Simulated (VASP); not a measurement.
# InSe (P-1) in VASP: further runs, part 2 of 2

VASP 6.6.1. Earlier steps stand in the parts before.

## Step 3: Electric field gradients, PBEsol (equal xy, yz and zx shear strains of -3 %)

Contents of INCAR:

```
  PREC = Accurate
  ENCUT = 520
  EDIFF = 1E-8
  ISMEAR = -1
  SIGMA = 0.02
  LREAL = F
  LASPH = T
  NELM = 60
  ALGO = Normal
  ISIF = 2
  LWAVE = F
  LCHARG = F
  GGA = PS
  LEFG = T
  NBANDS = 27
```

Contents of KPOINTS:

```
regular mesh
0
Gamma
  7 7 6
```

Contents of POSCAR:

```
InSe
1.0
    5.8987276766     -2.1430185402     -0.0571935402
    5.8370776766      1.9669814598     -0.1188435402
   -1.6642705423     -0.0408636106      4.3476476418
In Se
2 2
Direct
    0.8840000000      0.8840000000      0.0050000000
    0.1160000000      0.1160000000      0.9950000000
    0.6600000000      0.6600000000      0.6420000000
    0.3400000000      0.3400000000      0.3580000000
```

Potentials or basis: VASP PAW PBE potentials, release 64 (In_d, Se).

On the command line:

```console
$ cat potpaw_PBE.64/In_d/POTCAR potpaw_PBE.64/Se/POTCAR > POTCAR
$ mpirun -np 1 vasp_std > vasp.out
```

OUTCAR:

```text
PREC = Accurate
   ENCUT = 520
   EDIFF = 1E-8
   ISMEAR = -1
   LREAL = F
   LASPH = T
   NELM = 60
   ISIF = 2
   GGA = PS

 ion  position               nearest neighbor table
   1  0.884  0.884  0.005-   3 2.54   2 2.74   4 2.79   4 2.81   2 3.69   2 3.80
   2  0.116  0.116  0.995-   4 2.54   1 2.74   3 2.79   3 2.81   1 3.69   1 3.80
   3  0.660  0.660  0.642-   1 2.54   2 2.79   2 2.81
   4  0.340  0.340  0.358-   2 2.54   1 2.79   1 2.81

  LATTYP: Found a triclinic cell.
 ALAT       =     8.4084186967
 B/A-ratio  =     1.5929564461
 C/A-ratio  =     0.5536690649
 COS(alpha) =     0.0114989839
 COS(beta)  =     0.2817349825
 COS(gamma) =     0.9418591710

  Lattice vectors:

 A1 = (  -4.1111571343,  -6.0361178492,  -4.1671541016)
 A2 = (  -9.9482348109,  -8.0030993090,  -4.0483105614)
 A3 = (   1.6642705423,   0.0408636106,  -4.3476476418)

Analysis of symmetry for initial positions (statically):
[... 926 lines left out ...]
     10.36613     -0.15582     -0.13388        -0.006521     -0.038100      0.660982
     -0.29460     -0.06108      4.30549         0.006521      0.038100     -0.660982
      6.67717     -0.14242      2.67501        -0.929707     -0.113167     -0.190219
      3.39436     -0.07448      1.49661         0.929707      0.113167      0.190219
 -----------------------------------------------------------------------------------
    total drift:                               -0.000000     -0.000000      0.000000

  FREE ENERGIE OF THE ION-ELECTRON SYSTEM (eV)
  ---------------------------------------------------
  free  energy   TOTEN  =       -15.3860529789 eV

  energy  without entropy=      -15.3860529789  energy(sigma->0) =      -15.38605298

 Electric field gradients (V/A^2)
---------------------------------------------------------------------
 ion       V_xx      V_yy      V_zz      V_xy      V_xz      V_yz
---------------------------------------------------------------------
   1    -187.071   112.514    74.557     9.210   -59.056     1.033
   2    -187.071   112.514    74.557     9.210   -59.056     1.033
   3      79.661   -28.303   -51.358   -10.228    15.081   -13.044
   4      79.661   -28.303   -51.358   -10.228    15.081   -13.044
---------------------------------------------------------------------

 Electric field gradients after diagonalization (V/A^2)
 (convention: |V_zz| > |V_xx| > |V_yy|)
----------------------------------------------------------------------
 ion       V_xx      V_yy      V_zz     asymmetry (V_yy - V_xx)/ V_zz
----------------------------------------------------------------------
   1     112.819    87.237  -200.056       0.128
   2     112.819    87.237  -200.056       0.128
   3     -57.935   -24.672    82.607       0.403
   4     -57.935   -24.672    82.607       0.403
----------------------------------------------------------------------

           NMR quadrupolar parameters

 Cq : quadrupolar parameter    Cq=e*Q*V_zz/h
 eta: asymmetry parameters     (V_yy - V_xx)/ V_zz
 Q  : nuclear electric quadrupole moment in mb (millibarn)
----------------------------------------------------------------------
 ion       Cq(MHz)       eta       Q (mb)
----------------------------------------------------------------------
   1      -0.484       0.128       1.000
   2      -0.484       0.128       1.000
   3       0.200       0.403       1.000
   4       0.200       0.403       1.000
----------------------------------------------------------------------
```

OSZICAR:

```text
N       E                     dE             d eps       ncg     rms          rms(c)
DAV:   1     0.334437996969E+03    0.33444E+03   -0.17636E+04  7995   0.162E+03
DAV:   2     0.237590219873E+02   -0.31068E+03   -0.30136E+03  8063   0.395E+02
DAV:   3    -0.142150142107E+02   -0.37974E+02   -0.37109E+02 10189   0.144E+02
DAV:   4    -0.158449352808E+02   -0.16299E+01   -0.16247E+01  9597   0.301E+01
DAV:   5    -0.158973328279E+02   -0.52398E-01   -0.52388E-01 11740   0.554E+00    0.641E+00
DAV:   6    -0.154224012854E+02    0.47493E+00   -0.88427E-01 11199   0.164E+01    0.379E+00
DAV:   7    -0.153905160655E+02    0.31885E-01   -0.34435E-01 12292   0.489E+00    0.113E+00
DAV:   8    -0.153863630290E+02    0.41530E-02   -0.41488E-02 12020   0.226E+00    0.570E-01
DAV:   9    -0.153860506909E+02    0.31234E-03   -0.50497E-03 11858   0.718E-01    0.187E-01
DAV:  10    -0.153860450659E+02    0.56250E-05   -0.43050E-04  9668   0.162E-01    0.102E-01
DAV:  11    -0.153860570497E+02   -0.11984E-04   -0.13279E-04 11480   0.136E-01    0.274E-02
DAV:  12    -0.153860529822E+02    0.40675E-05   -0.21766E-05 10725   0.480E-02    0.180E-02
DAV:  13    -0.153860530768E+02   -0.94598E-07   -0.24524E-06 11500   0.951E-03    0.988E-03
DAV:  14    -0.153860530377E+02    0.39101E-07   -0.58029E-07  9948   0.103E-02    0.295E-03
DAV:  15    -0.153860529873E+02    0.50392E-07   -0.56028E-08  7827   0.210E-03    0.698E-04
DAV:  16    -0.153860529789E+02    0.83660E-08   -0.87944E-09  5001   0.651E-04
   1 F= -.15386053E+02 E0= -.15386053E+02  d E =-.133412E-11
```

stdout:

```text
POSCAR found type information on POSCAR InSe
 POSCAR found :  2 types and       4 ions
 scaLAPACK will be used
 -----------------------------------------------------------------------------
|                                                                             |
|                                                                             |
|     You enforced a specific xc type in the INCAR file but a different       |
|     I HOPE YOU KNOW WHAT YOU ARE DOING!                                     |
|                                                                             |
 -----------------------------------------------------------------------------

 LDA part: xc-table for (Slater+PW92), standard interpolation
 POSCAR, INCAR and KPOINTS ok, starting setup
 FFT: planning ... GRIDC
 FFT: planning ... GRID_SOFT
 FFT: planning ... GRID
 WAVECAR not read
 entering main loop
ion   1
     0.0000565     0.1088106     0.0680118     0.9640925    -0.6331351    -1.9542883
     0.0000778     0.1088106     0.0680118     0.9640925    -0.6331351    -1.9542882
     0.0001071     0.1088106     0.0680118     0.9640924    -0.6331350    -1.9542881
     0.0001475     0.1088106     0.0680118     0.9640923    -0.6331350    -1.9542879
[... 34 lines left out ...]
     0.0000499     9.3174423    11.9743940    40.8556134   -13.2793470   -49.2925707
     0.0000687     9.3172232    11.9741074    40.8546487   -13.2790309   -49.2913843
     0.0000946     9.3168687    11.9736430    40.8530860   -13.2785207   -49.2894621
     0.0001302     9.3162981    11.9728942    40.8505670   -13.2777016   -49.2863634
```

It took 12 min on 1 thread of Intel Xeon 8481C, shared host; peak memory 0.53 GiB.

Results:

- Free energy: -15.3861 eV
- Pressure: 0.3 GPa
- Largest force: 0.956 eV/Å
- Band gap on the k mesh: 1.01 eV (least direct gap 1.27 eV)
- Largest electric field gradient by atom: In -200.1; Se +82.6 V/Å²

Forces on the atoms (eV/Å):
```
In  -0.007 -0.038  0.661
In   0.007  0.038 -0.661
Se  -0.930 -0.113 -0.190
Se   0.930  0.113  0.190
```

Electric field gradients, principal values (V/Å²):
```
atom    least   middle  greatest (by size)
1 In   87.237  112.819            -200.056
2 In   87.237  112.819            -200.056
3 Se  -24.672  -57.935              82.607
4 Se  -24.672  -57.935              82.607
```

Caveat: the cell differs from its parent crystal (equal xy, yz and zx shear strains of -3 %); without QUAD_EFG the Cq values of the log hold for a quadrupole moment of 1 mb, not for the nuclei; the PAW data sets were made with another functional, which shifts forces and pressure a little; spin-orbit coupling is left out, which moves the levels of the heavy elements. A k mesh can miss the band edges.
